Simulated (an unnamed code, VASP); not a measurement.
# Si2Ge in VASP and in the unnamed code

```
CELL_PARAMETERS angstrom
2.84960 -2.45064 0.04558
2.84960 2.45064 0.04558
-1.80062 0.00000 7.18263
ATOMIC_POSITIONS crystal
Si 0.39845 0.39845 0.63065
Si 0.69649 0.69649 0.95827
Si 0.30351 0.30351 0.04173
Si 0.60155 0.60155 0.36935
Ge 0.02302 0.02302 0.28715
Ge 0.97698 0.97698 0.71285
```

Alike in both runs: functional PBE; k mesh 6 × 6 × 4; occupations gaussian, width 0.1 eV; no spin polarisation.

The unnamed code relaxed the structure, and its values are those at the end. VASP's run is a single point on that final structure, the one shown.

|  | VASP | unnamed code |
| --- | --- | --- |
| version | VASP 6.6.1 | unnamed code |
| potentials or method | VASP PAW PBE potentials, release 64 (Si, Ge_d) | scalar-relativistic, plane waves, PAW |
| plane-wave cutoff (eV) | 520 | 420 |
| valence electrons in the cell | 44 | 44 |

The unnamed code gave:

| Item | Value |
| --- | --- |
| gap on the k mesh at the Fermi level (eV) | none |
| pressure (GPa) | 0.0 |
| rms of the force components (eV/Å) | 0.004 |

Estimate VASP's values.

gap on the k mesh at the Fermi level (eV): none; pressure (GPa): 0.0; rms of the force components (eV/Å): 0.006.

A gap of «none» marks a metal or a gap that the smearing closes.

Cost of the runs:

|  | VASP | unnamed code |
| --- | --- | --- |
| wall time | not given | 57 s |
| run on | 1 core | 1 thread |
| processor | Intel Xeon 6975P-C (Granite Rapids) | Arm Neoverse V2 |
| launch command | `mpirun -np 1 vasp_std > vasp.out` | `dft run input.yaml --threads 1 --pin off --max-ram 2560MiB --backend cpu --events-out ev --progress --plain --runs-dir out` |

Each run was timed once on a shared host, so it is rough. The unnamed code's time covers its whole relaxation, of 7 steps. The unnamed code was a development build.
